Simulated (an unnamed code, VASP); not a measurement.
SiNi in VASP and in the unnamed code

Contents of INCAR:

```
PREC = Accurate
ENCUT = 600
EDIFF = 1E-6
ISMEAR = 1
SIGMA = 0.1
LREAL = False
LASPH = True
NELM = 120
ALGO = Normal
ISIF = 2
LWAVE = False
LCHARG = False
GGA = PS
NBANDS = 70
GGA_COMPAT = False
```

KPOINTS

```
regular mesh
0
Gamma
  4 4 4
```

POSCAR

```
SiNi
1.0
    0.0000000000      3.3970617239      5.5985037865
    5.1384090016      0.0000000000      5.5985037865
    5.1384090016      3.3970617239      0.0000000000
Si Ni
8 8
Direct
    0.2574661360      0.3283717869      0.4925338640
    0.7574661360      0.8283717869      0.9925338640
    0.2425338640      0.1716282131      0.0074661360
    0.7425338640      0.6716282131      0.5074661360
    0.1716282131      0.7425338640      0.5783717869
    0.6716282131      0.2425338640      0.0783717869
    0.3283717869      0.7574661360      0.9216282131
    0.8283717869      0.2574661360      0.4216282131
    0.2150833333      0.4734900679      0.0349166667
    0.7150833333      0.9734900679      0.5349166667
    0.2849166667      0.0265099321      0.4650833333
    0.7849166667      0.5265099321      0.9650833333
    0.0265099321      0.7849166667      0.2234900679
    0.5265099321      0.2849166667      0.7234900679
    0.4734900679      0.7150833333      0.2765099321
    0.9734900679      0.2150833333      0.7765099321
```

Input for the unnamed code:

```yaml
crystal:
  lattice:
    - [0.0, 3.3970616927, 5.5985037664]
    - [5.1384090643, 0.0, 5.5985037664]
    - [5.1384090643, 3.3970616927, 0.0]
  atoms:
    - { symbol: Si, position: [0.257466133, 0.3283717895, 0.492533867] }
    - { symbol: Si, position: [0.757466133, 0.8283717895, 0.992533867] }
    - { symbol: Si, position: [0.242533867, 0.1716282105, 0.007466133] }
    - { symbol: Si, position: [0.742533867, 0.6716282105, 0.507466133] }
    - { symbol: Si, position: [0.1716282105, 0.742533867, 0.5783717895] }
    - { symbol: Si, position: [0.6716282105, 0.242533867, 0.0783717895] }
    - { symbol: Si, position: [0.3283717895, 0.757466133, 0.9216282105] }
    - { symbol: Si, position: [0.8283717895, 0.257466133, 0.4216282105] }
    - { symbol: Ni, position: [0.2150833332, 0.4734900693, 0.0349166668] }
    - { symbol: Ni, position: [0.7150833332, 0.9734900693, 0.5349166668] }
    - { symbol: Ni, position: [0.2849166668, 0.0265099307, 0.4650833332] }
    - { symbol: Ni, position: [0.7849166668, 0.5265099307, 0.9650833332] }
    - { symbol: Ni, position: [0.0265099307, 0.7849166668, 0.2234900693] }
    - { symbol: Ni, position: [0.5265099307, 0.2849166668, 0.7234900693] }
    - { symbol: Ni, position: [0.4734900693, 0.7150833332, 0.2765099307] }
    - { symbol: Ni, position: [0.9734900693, 0.2150833332, 0.7765099307] }
basis:
  ecutwfc: 420
  xc_grid: 2
hamiltonian:
  xc: pbesol
  pseudopotentials: { kind: paw, paw: { folder: soft_1 } }
kpoints:
  mp_grid: { grid: [4, 4, 4] }
scf:
  occupations: { method: methfessel_paxton, width: 0.1 }
  max_iter: 120
output:
  forces: true
  stress: true
```

Alike in both runs: task single point; functional PBEsol; k mesh 4 × 4 × 4; occupations methfessel-paxton of order 1, width 0.1 eV; no spin polarisation.

|  | VASP | unnamed code |
| --- | --- | --- |
| version | VASP 6.6.1 | unnamed code |
| potentials or method | VASP PAW PBE potentials, release 64 (Si, Ni) | plane-wave PAW DFT |
| plane-wave cutoff (eV) | 600 | 420 |
| valence electrons in the cell | 112 | 176 |

VASP gave:

```
pressure (GPa)                                                : -5.9
traceless stress, the component that is largest in VASP (GPa) : -0.31
rms of the force components (eV/Å)                            : 0.024
```

Task: Which values does the unnamed code return?

Result: Pressure (GPa): -6.0; traceless stress, the component that is largest in VASP (GPa): -0.17; rms of the force components (eV/Å): 0.026.

VASP's potentials were made for PBE, not for PBEsol, and the unnamed code warns of the same on its side. Atom by atom the forces differ by 0.006 eV/Å (rms over components). VASP's potentials hold 112 valence electrons a cell and the unnamed code's 176, so a difference there can come from the potentials and not from the codes.

How long it took:

|  | VASP | unnamed code |
| --- | --- | --- |
| wall time | not given | 11 s |
| run on | 1 core | 4 threads |
| processor | virtual AMD Turin | Arm Neoverse N1 |
| launch command | `mpirun -np 1 vasp_std > vasp.out` | `dft run input.yaml --threads 4 --pin off --max-ram 9420MiB --backend cpu --events-out ev --progress --plain --runs-dir out` |

Each time is that of a single run on a host shared with other jobs, which can slow it. A time includes anything else that the run computed. The unnamed code was a development build. These times show the scale of the cost.
